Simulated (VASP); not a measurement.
# Ga2As2O: single point with PBE

System: Ga2As2O, a slab with vacuum.

```
CELL_PARAMETERS angstrom
4.06296 0.00000 0.00000
-2.03148 3.51863 0.00000
0.00000 0.00000 19.67154
ATOMIC_POSITIONS crystal
As 0.00000 0.00000 0.20334
As 0.33333 0.66667 0.38419
Ga 0.33333 0.66667 0.24550
Ga 0.66667 0.33333 0.41540
O 0.55556 0.77778 0.46779
```

```yaml
Program: VASP 6.6.1
Task: single point
Functional: PBE
Potentials_or_basis: VASP PAW PBE potentials, release 64 (As, Ga_d, O)
Cutoff: 520 eV
k_mesh: 9 × 9 × 1
Occupations: gaussian, width 0.05 eV
Spin: collinear spin, ferromagnetic start
Starting_moments: "[0.0, 0.0, 0.0, 0.0, 2.0] μB"
Dipole_correction: yes
Further_INCAR_settings: ALGO = Normal; EDIFF = 1e-06; NBANDS = 33
```

The largest force is 1.768 eV/Å. The band gap on the k mesh is zero (filled and empty bands overlap) and the net moment is 0.00 μB per cell. The valence electrons inside the program's atomic spheres are As 2.73, 2.82; Ga 11.58, 11.57; O 4.91.

Forces in eV/Å, atoms in the order of the input:
```
As   0.032  0.018  0.408
As  -1.303 -0.752 -0.929
Ga   0.155  0.090 -0.530
Ga   0.313  0.181  0.868
O    0.802  0.463  0.183
```

Levels at points of the mesh, in eV from the Fermi level:
Spin up:
```tsv
k point	band 17	band 18	band 19	band 20	band 21	band 22	band 23	band 24	band 25	band 26
(0.00, 0.00, 0.00)	-2.90	-1.39	-0.11	0.02	0.23	0.54	1.41	2.95	3.75	4.56
```
Spin down:
```tsv
k point	band 17	band 18	band 19	band 20	band 21	band 22	band 23	band 24	band 25	band 26
(0.00, 0.00, 0.00)	-2.90	-1.39	-0.11	0.02	0.23	0.54	1.41	2.95	3.75	4.56
```

Wall time 16 min on 1 thread of Intel Xeon 8259CL, on a shared host, peak memory 0.65 GiB.
